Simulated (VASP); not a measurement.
# Cr (Fd-3m) in VASP: notebook

The runs below take Cr through single point, with PBEsol.

All numbers are computed with VASP 6.6.1; they aren't measurements. Logs are shortened: lines on timing, memory, paths and dates and some standing lists are left out, and cuts for length are marked.

## Step 1: The cell of the first run

Symmetry: Fd-3m, No. 227, cubic system. Conventional cell: a = 4.804 Å, b = 4.804 Å, c = 4.804 Å, α = 90.00°, β = 90.00°, γ = 90.00°. Within 2.8 Å of Cr (site symmetry -43m) lie 4 Cr at 2.08 Å.

This isn't the form of Cr at room conditions, which is bcc.

## Step 2: Single point, PBEsol (13.86 Å³/atom)

Input file INCAR:

```
PREC = Accurate
ENCUT = 500
EDIFF = 1E-6
ISMEAR = -1
SIGMA = 0.1
LREAL = F
LASPH = T
NELM = 120
ALGO = Normal
ISIF = 2
LWAVE = F
LCHARG = F
GGA = PS
NBANDS = 19
GGA_COMPAT = F
```

Input file KPOINTS:

```
Automatic mesh
0
Gamma
  12 12 12
```

Input file POSCAR:

```
Cr
1.0
    0.0000000000      2.4020058924      2.4020058924
    2.4020058924      0.0000000000      2.4020058924
    2.4020058924      2.4020058924      0.0000000000
Cr
2
Direct
    0.1250000000      0.1250000000      0.1250000000
    0.8750000000      0.8750000000      0.8750000000
```

Potentials or basis: VASP PAW PBE potentials, release 64 (Cr_pv).

The run is started by

```console
$ cat potpaw_PBE.64/Cr_pv/POTCAR > POTCAR
$ mpirun -np 1 vasp_std > vasp.out
```

OUTCAR:

```text
PREC = Accurate
   ENCUT = 500
   EDIFF = 1E-6
   ISMEAR = -1
   LREAL = F
   LASPH = T
   NELM = 120
   ISIF = 2
   GGA = PS

 ion  position               nearest neighbor table
   1  0.125  0.125  0.125-   2 2.08   2 2.08   2 2.08   2 2.08
   2  0.875  0.875  0.875-   1 2.08   1 2.08   1 2.08   1 2.08

  LATTYP: Found a face centered cubic cell.
 ALAT       =     4.8040117848

  Lattice vectors:

 A1 = (   0.0000000000,   2.4020058924,   2.4020058924)
 A2 = (   2.4020058924,   0.0000000000,   2.4020058924)
 A3 = (   2.4020058924,   2.4020058924,   0.0000000000)

Analysis of symmetry for initial positions (statically):
=====================================================================
 Subroutine PRICEL returns:
 Original cell was already a primitive cell.

 Routine SETGRP: Setting up the symmetry group for a
 face centered cubic supercell.

 Subroutine GETGRP returns: Found 48 space group operations
 (whereof 12 operations were pure point group operations)
 out of a pool of 48 trial point group operations.

The static configuration has the point symmetry D_3d.
 The point group associated with its full space group is O_h .

Analysis of symmetry for dynamics (positions and initial velocities):
=====================================================================
 Subroutine PRICEL returns:
 Original cell was already a primitive cell.

 Routine SETGRP: Setting up the symmetry group for a
 face centered cubic supercell.

 Subroutine GETGRP returns: Found 48 space group operations
 (whereof 12 operations were pure point group operations)
 out of a pool of 48 trial point group operations.

The dynamic configuration has the point symmetry D_3d.
 The point group associated with its full space group is O_h .

 Subroutine INISYM returns: Found 48 space group operations
 (whereof 12 operations are pure point group operations),
 and found     1 'primitive' translations

----------------------------------------------------------------------------------------

                                     Primitive cell

  volume of cell :      27.7174

  direct lattice vectors                    reciprocal lattice vectors
     0.000000000  2.402005892  2.402005892    -0.208159356  0.208159356  0.208159356
     2.402005892  0.000000000  2.402005892     0.208159356 -0.208159356  0.208159356
     2.402005892  2.402005892  0.000000000     0.208159356  0.208159356 -0.208159356

  length of vectors
     3.396949310  3.396949310  3.396949310     0.360542581  0.360542581  0.360542581

  position of ions in fractional coordinates (direct lattice)
     0.125000000  0.125000000  0.125000000
     0.875000000  0.875000000  0.875000000

  ion indices of the primitive-cell ions
   primitive index   ion index
                 1           1
                 2           2

----------------------------------------------------------------------------------------

 KPOINTS: Automatic mesh

Automatic generation of k-mesh.
 Grid dimensions read from file:
 generate k-points for:   12   12   12

 Generating k-lattice:

  Cartesian coordinates                     Fractional coordinates (reciprocal lattice)
    -0.017346613  0.017346613  0.017346613     0.083333333  0.000000000  0.000000000
     0.017346613 -0.017346613  0.017346613     0.000000000  0.083333333  0.000000000
     0.017346613  0.017346613 -0.017346613     0.000000000  0.000000000  0.083333333

  Length of vectors
     0.030045215  0.030045215  0.030045215

  Shift w.r.t. Gamma in fractional coordinates (k-lattice)
     0.000000000  0.000000000  0.000000000

 Subroutine IBZKPT returns following result:
 ===========================================

 Found     72 irreducible k-points:

 Following reciprocal coordinates:
            Coordinates               Weight
  0.000000  0.000000  0.000000      1.000000
  0.083333  0.000000  0.000000      8.000000
  0.166667  0.000000  0.000000      8.000000
  0.250000  0.000000  0.000000      8.000000
  0.333333  0.000000  0.000000      8.000000
  0.416667  0.000000  0.000000      8.000000
[... 16 lines left out ...]
  0.500000  0.166667  0.000000     24.000000
 -0.416667  0.166667  0.000000     24.000000
 [... further k-points ...]
   k-points           NKPTS =     72   k-points in BZ     NKDIM =     72   number of bands    NBANDS=     19
   number of dos      NEDOS =    301   number of ions     NIONS =      2
   total plane-waves  NPLWV =  21952
   dimension x,y,z NGX =    28 NGY =   28 NGZ =   28
   dimension x,y,z NGXF=    56 NGYF=   56 NGZF=   56
   ions per type =               2
   NGX,Y,Z   is equivalent  to a cutoff of  13.70, 13.70, 13.70 a.u.
   NGXF,Y,Z  is equivalent  to a cutoff of  27.41, 27.41, 27.41 a.u.
 SYSTEM =  unknown system
   PREC   = accura    normal or accurate (medium, high low for compatibility)
   ISTART =      0    job   : 0-new  1-cont  2-samecut
   ICHARG =      2    charge: 1-file 2-atom 10-const
   ISPIN  =      1    spin polarized calculation?
   LNONCOLLINEAR =      F non collinear calculations
   LSORBIT =      F    spin-orbit coupling
   LASPH  =      T    aspherical Exc in radial PAW
   ENCUT  =  500.0 eV  36.75 Ry    6.06 a.u.   6.19  6.19  6.19*2*pi/ulx,y,z
   NELM   =    120;   NELMIN=  2; NELMDL= -5     # of ELM steps
   EDIFF  = 0.1E-05   stopping-criterion for ELM
   LREAL  =      F    real-space projection
   EDIFFG = 0.1E-04   stopping-criterion for IOM
   NSW    =      0    number of steps for IOM
   IBRION =     -1    ionic relax: 0-MD 1-quasi-New 2-CG
   NFREE  =      0    steps in history (QN), initial steepest desc. (CG)
   ISIF   =      2    stress and relaxation
   ISYM   =      2    0-nonsym 1-usesym 2-fastsym
   POTIM  = 0.5000    time-step for ionic-motion
   TEBEG  =    0.0;   TEEND  =   0.0 temperature during run
   PSTRESS=    0.0 pullay stress
   NELECT =      24.0000    total number of electrons
   NUPDOWN=      -1.0000    fix difference up-down
   EMIN   =  10.00;   EMAX   =-10.00  energy-range for DOS
   EFERMI =   0.00;   METHOD = LEGACY
   ISMEAR =    -1;   SIGMA  =   0.10  broadening in eV -4-tet -1-fermi 0-gaus
   EFERMI_NEDOS =   21; number of points for ismear=-14 and -15
   IALGO  =     38    algorithm
   IMIX   =      4    mixing-type and parameters
     AMIX     =   0.40;   BMIX     =  1.00
     AMIX_MAG =   1.60;   BMIX_MAG =  1.00
  volume/ion in A,a.u.               =      13.86        93.52
  Fermi-wavevector in a.u.,A,eV,Ry     =   1.560371  2.948673 33.126885  2.434757
  Thomas-Fermi vector in A             =   2.663593
   LORBIT       =      0    0 simple, 1 ext, 2 COOP (PROOUT), +10 PAW based schemes
   GGA     = PS    functional components
   LHFCALC =     F    Hartree Fock is set to
   AEXX    =    0.0000 exact exchange contribution
   IVDW    =     0    specifies the selected vdW correction
   LEPSILON=     F    determine dielectric tensor
   LRPA    =     F    only Hartree local field effects (RPA)
 non-spin polarized calculation
  energy-cutoff  :      500.00
  volume of cell :       27.72
 maximum number of plane-waves:       725
 NGX is ok and might be reduce to    28

 number of electron      24.0000015 magnetization

 Free energy of the ion-electron system (eV)
  ---------------------------------------------------
  ext. energy  EPLUGINS =         0.00000000
  ---------------------------------------------------
  free energy    TOTEN  =       -15.79387377 eV

  energy without entropy =      -15.68741665  energy(sigma->0) =      -15.74064521

 E-fermi :   8.1397     XC(G=0): -12.4027

 val. band max:        8.1376469696   @ k =  -0.2500   0.0833   0.0000
 cond. band min:       8.1399388947   @ k =   0.3333   0.1667   0.0833
 fundamental gap:      0.0022919251
 Fermi energy:         8.1397002492

 k-point     1 :       0.0000    0.0000    0.0000
  band No.  band energies     occupation
      1     -34.6233      2.00000
      2     -34.6233      2.00000
      3     -34.6233      2.00000
      4     -33.3692      2.00000
      5     -33.3692      2.00000
      6     -33.3692      2.00000
[... 11 lines left out ...]
     18      16.6633      0.00000
     19      16.6690      0.00000

 k-point     2 :       0.0833    0.0000    0.0000
  band No.  band energies     occupation
      1     -34.6355      2.00000
      2     -34.6355      2.00000
      3     -34.6251      2.00000
      4     -33.3695      2.00000
      5     -33.3565      2.00000
      6     -33.3565      2.00000
[... 11 lines left out ...]
     18      16.6635      0.00000
     19      16.6689      0.00000

 k-point     3 :       0.1667    0.0000    0.0000
  band No.  band energies     occupation
      1     -34.6676      2.00000
      2     -34.6676      2.00000
      3     -34.6311      2.00000
      4     -33.3698      2.00000
      5     -33.3229      2.00000
      6     -33.3229      2.00000
[... 11 lines left out ...]
     18      16.6637      0.00000
     19      16.6687      0.00000

 k-point     4 :       0.2500    0.0000    0.0000
  band No.  band energies     occupation
      1     -34.7091      2.00000
      2     -34.7091      2.00000
      3     -34.6408      2.00000
      4     -33.3684      2.00000
      5     -33.2796      2.00000
      6     -33.2796      2.00000
[... 11 lines left out ...]
     18      16.6676      0.00000
     19      17.2357      0.00000

 k-point     5 :       0.3333    0.0000    0.0000
  band No.  band energies     occupation
      1     -34.7482      2.00000
      2     -34.7482      2.00000
      3     -34.6521      2.00000
      4     -33.3650      2.00000
      5     -33.2386      2.00000
      6     -33.2386      2.00000
[... 11 lines left out ...]
     18      15.2738      0.00000
     19      16.6660      0.00000
[... 334 lines left out ...]
      2     -34.7995      2.00000
      3     -34.4813      2.00000
      4     -33.5304      2.00000
      5     -33.1865      2.00000
      6     -33.1750      2.00000
[... 11 lines left out ...]
     18      16.5077      0.00000
     19      16.6658      0.00000

 k-point    22 :       0.4167    0.1667    0.0000
  band No.  band energies     occupation
      1     -34.8691      2.00000
      2     -34.8240      2.00000
      3     -34.4627      2.00000
      4     -33.5487      2.00000
      5     -33.1606      2.00000
      6     -33.1292      2.00000
[... 11 lines left out ...]
     18      14.5979      0.00000
     19      16.6661      0.00000

 k-point    23 :       0.5000    0.1667    0.0000
  band No.  band energies     occupation
      1     -34.9059      2.00000
      2     -34.8300      2.00000
      3     -34.4562      2.00000
      4     -33.5537      2.00000
      5     -33.1539      2.00000
      6     -33.0966      2.00000
[... 11 lines left out ...]
     18      13.2063      0.00000
     19      16.6672      0.00000

 k-point    24 :      -0.4167    0.1667    0.0000
  band No.  band energies     occupation
      1     -34.9195      2.00000
      2     -34.8162      2.00000
      3     -34.4647      2.00000
      4     -33.5435      2.00000
      5     -33.1678      2.00000
      6     -33.0847      2.00000
[... 11 lines left out ...]
     18      13.0323      0.00000
     19      16.6672      0.00000

 [... further k-points ...]

------------------------ aborting loop because EDIFF is reached ----------------------------------------

  FORCE on cell =-STRESS in cart. coord.  units (eV):
  Direction    XX          YY          ZZ          XY          YZ          ZX
  --------------------------------------------------------------------------------------
  -------------------------------------------------------------------------------------
  Total        3.4206075      3.4206075      3.4206075      0.0000000      0.0000000      0.0000000
  in kB      197.7250169    197.7250169    197.7250169      0.0000000      0.0000000      0.0000000
  external PRESSURE =     197.7250169 kB  Pullay stress =       0.0000000 kB

 VOLUME and BASIS-vectors are now :
 -----------------------------------------------------------------------------
  energy-cutoff  :      500.00
  volume of cell :       27.72
      direct lattice vectors                 reciprocal lattice vectors
     0.000000000  2.402005892  2.402005892    -0.208159356  0.208159356  0.208159356
     2.402005892  0.000000000  2.402005892     0.208159356 -0.208159356  0.208159356
     2.402005892  2.402005892  0.000000000     0.208159356  0.208159356 -0.208159356

 POSITION                                       TOTAL-FORCE (eV/Angst)
 -----------------------------------------------------------------------------------
      0.60050      0.60050      0.60050         0.000000      0.000000      0.000000
      4.20351      4.20351      4.20351        -0.000000     -0.000000     -0.000000
 -----------------------------------------------------------------------------------
    total drift:                                0.000000     -0.000000     -0.000000

  FREE ENERGIE OF THE ION-ELECTRON SYSTEM (eV)
  ---------------------------------------------------
  free  energy   TOTEN  =       -15.7938737688 eV

  energy  without entropy=      -15.6874166451  energy(sigma->0) =      -15.74064521
```

It took 35 s on 1 thread of Intel Xeon 8259CL, shared host; peak memory 0.17 GiB.

Results:

* Free energy: -15.7939 eV
* Pressure: 19.8 GPa
* Band gap on the k mesh: zero (bands 12 and 13 overlap by 0.69 eV)

Caveat: the cell stands under pressure; the PAW data sets were made with another functional, which shifts forces and pressure a little; the run has no spin polarisation. Spin polarisation is off, so any magnetic state and its effect on volume and gap are missing.

## Step 3: Single point, PBEsol (14.49 Å³/atom)

This run uses another cell than the first one, of 14.49 Å³/atom.

Input file INCAR:

```
SYSTEM = Cr
PREC = Accurate
ENCUT = 500
EDIFF = 1E-6
ISMEAR = -1
SIGMA = 0.1
LREAL = .False.
LASPH = .True.
NELM = 120
ALGO = Normal
ISIF = 2
LWAVE = .False.
LCHARG = .True.
GGA = PS
LELF = .True.
LVHAR = .True.
NBANDS = 19
GGA_COMPAT = .False.
```

Input file KPOINTS:

```
regular mesh
0
Gamma
  12 12 12
  0 0 0
```

Input file POSCAR:

```
Cr
1.0
    0.0000000000      2.4378620129      2.4378620129
    2.4378620129      0.0000000000      2.4378620129
    2.4378620129      2.4378620129      0.0000000000
Cr
2
Direct
    0.1250000000      0.1250000000      0.1250000000
    0.8750000000      0.8750000000      0.8750000000
```

Potentials or basis: VASP PAW PBE potentials, release 64 (Cr_pv).

The run is started by

```console
$ cat potpaw_PBE.64/Cr_pv/POTCAR > POTCAR
$ mpirun -np 1 vasp_std > vasp.out
```

Wall time 35 s (1 thread of Intel Xeon 8259CL, shared host); peak memory 0.17 GiB.

The run converged. Its results:

```yaml
Free_energy: -15.9180 eV
Pressure: 11.8 GPa
Band_gap_on_the_k_mesh: zero (bands 12 and 13 overlap by 0.66 eV)
```

Levels at points of the mesh, in eV from the Fermi level:
```
           k point  band 9  band 10  band 11  band 12  band 13  band 14  band 15  band 16
(0.00, 0.00, 0.00)   -1.98    -1.25    -1.25    -1.25     1.18     1.18     1.18     3.60
(0.50, 0.00, 0.00)   -1.87    -1.87    -1.34    -1.34     0.11     2.06     2.06     3.18
(0.50, 0.50, 0.00)   -1.23    -1.23     0.15     0.15     0.72     0.72     3.44     3.44
```

Caveat: the cell stands under pressure; the PAW data sets were made with another functional, which shifts forces and pressure a little; the run has no spin polarisation. Spin polarisation is off, so any magnetic state and its effect on volume and gap are missing.

The gap in the log of VASP goes by the Fermi energy; the results here count the filled bands.